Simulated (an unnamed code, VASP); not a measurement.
One calculation of CuSbSe4, two programs

```
Cu Sb Se
1.0
     6.73251    0.00000   -0.03985
     0.00000    3.68053    0.00000
    -1.24336    0.00000    7.59436
Cu Sb Se
1 1 4
Direct
  0.00000 0.00000 0.00000
  0.50000 0.50000 0.00000
  0.43974 0.00000 0.23619
  0.89703 0.50000 0.16084
  0.10297 0.50000 0.83916
  0.56026 0.00000 0.76381
```

Change from the starting cell: species swapped into the HfTiSe4 type (P2/m, No. 10).

Alike in both runs: functional PBE; k mesh 6 × 8 × 4; occupations gaussian, width 0.1 eV; no spin polarisation.

The unnamed code relaxed the structure, and its values are those at the end. VASP's run is a single point on that final structure, the one shown.

|  | VASP | unnamed code |
| --- | --- | --- |
| version | VASP 6.6.1 | unnamed code |
| potentials or method | VASP PAW PBE potentials, release 64 (Cu, Sb, Se) | scalar-relativistic, plane waves, PAW |
| plane-wave cutoff (eV) | 520 | 420 |
| valence electrons in the cell | 40 | 98 |

The unnamed code gave:

| Quantity | Value |
| --- | --- |
| gap on the k mesh at the Fermi level (eV) | none |
| pressure (GPa) | 0.0 |
| rms of the force components (eV/Å) | 0.001 |

Question: What did VASP give for the same quantities?

Answer: gap on the k mesh at the Fermi level (eV): none; pressure (GPa): 0.1; rms of the force components (eV/Å): 0.007.

A gap of «none» marks a metal or a gap that the smearing closes. The functional is the same, so the differences come from potentials, cutoffs and numerics. VASP's potentials hold 40 valence electrons a cell and the unnamed code's 98, so a difference there can come from the potentials and not from the codes.

Neither program's run includes spin-orbit coupling.

Cost of the runs:

- unnamed code: 143 s of wall time on 4 threads of an Arm Neoverse V1, started by `dft run input.yaml --threads 4 --pin off --max-ram 10240MiB --backend cpu --events-out ev --progress --plain --runs-dir out`.

Each run was timed once on a shared host, so it is rough. The unnamed code's time covers its whole relaxation, of 10 steps. The unnamed code was a development build. These times show the scale of the cost.
